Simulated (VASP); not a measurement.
Wanted: the native input for a VASP 6.6.1 run.

- Task: relaxation of cell and atoms
- Functional: PBE
- Potentials or basis: VASP PAW PBE potentials, release 64 (Zn, Sn_d, N)
- Cutoff: 600 eV
- k mesh: 3 × 3 × 3
- Occupations: gaussian, width 0.15 eV
- Spin: no spin polarisation
- Dipole correction: no
- Further INCAR settings: ALGO = Normal; EDIFF = 1e-07; IBRION = 2; EDIFFG = -0.08; NSW = 36; ISIF = 3

The structure of ZnSn2N2 lies in POSCAR:

```
ZnSn2N2
1.0
   -2.7367129700      2.7367129700      3.0268427300
    2.7367129700     -2.7367129700      3.0268427300
    2.7367129700      2.7367129700     -3.0268427300
Zn Sn N
1 2 2
Direct
    0.0000000000      0.0000000000      0.0000000000
    0.5000000000      0.0000000000      0.5000000000
    0.0000000000      0.5000000000      0.5000000000
    0.2776952900      0.2776952900      0.0000000000
    0.7223047100      0.7223047100      0.0000000000
```

The cell was generated, and may not be a known phase.

The input as run:

INCAR

```
PREC = Accurate
ENCUT = 600
EDIFF = 1E-7
ISMEAR = 0
SIGMA = 0.15
LREAL = False
LASPH = True
NELM = 120
ALGO = Normal
ISIF = 3
LWAVE = False
LCHARG = False
GGA = PE
IBRION = 2
NSW = 36
EDIFFG = -0.08
GGA_COMPAT = False
NELMIN = 4
```

KPOINTS

```
regular mesh
0
Gamma
  3 3 3
```

Potentials or basis: VASP PAW PBE potentials, release 64 (Zn, Sn_d, N).

Run with:

```console
$ cat potpaw_PBE.64/Zn/POTCAR potpaw_PBE.64/Sn_d/POTCAR potpaw_PBE.64/N/POTCAR > POTCAR
$ mpirun -np 1 vasp_std > vasp.out
```

It gave:

The relaxed volume is 17.33 Å³/atom, the relaxed cell is a = 4.877 Å, b = 4.877 Å, c = 4.877 Å, α = 115.58°, β = 115.58°, γ = 97.85° and the space group after relaxing (to 0.1 Å) is I4/mmm (No. 139). The energy gained by relaxing is 185.8 meV/atom. The ionic steps are 7 and the pressure after relaxing is -0.3 GPa. The largest force after relaxing is 0.027 eV/Å and the band gap on the k mesh is zero (bands 25 and 26 overlap by 1.05 eV).

Caveat: the k points lie up to 0.52 Å⁻¹ apart in the final cell, too coarse for converged energies and pressures of a metal; spin-orbit coupling is left out, which moves the levels of the heavy elements.

Run time: 2.1 min on 1 thread of Intel(R) Xeon(R) Processor (Emerald Rapids), with other jobs on the host, peak memory 0.26 GiB.
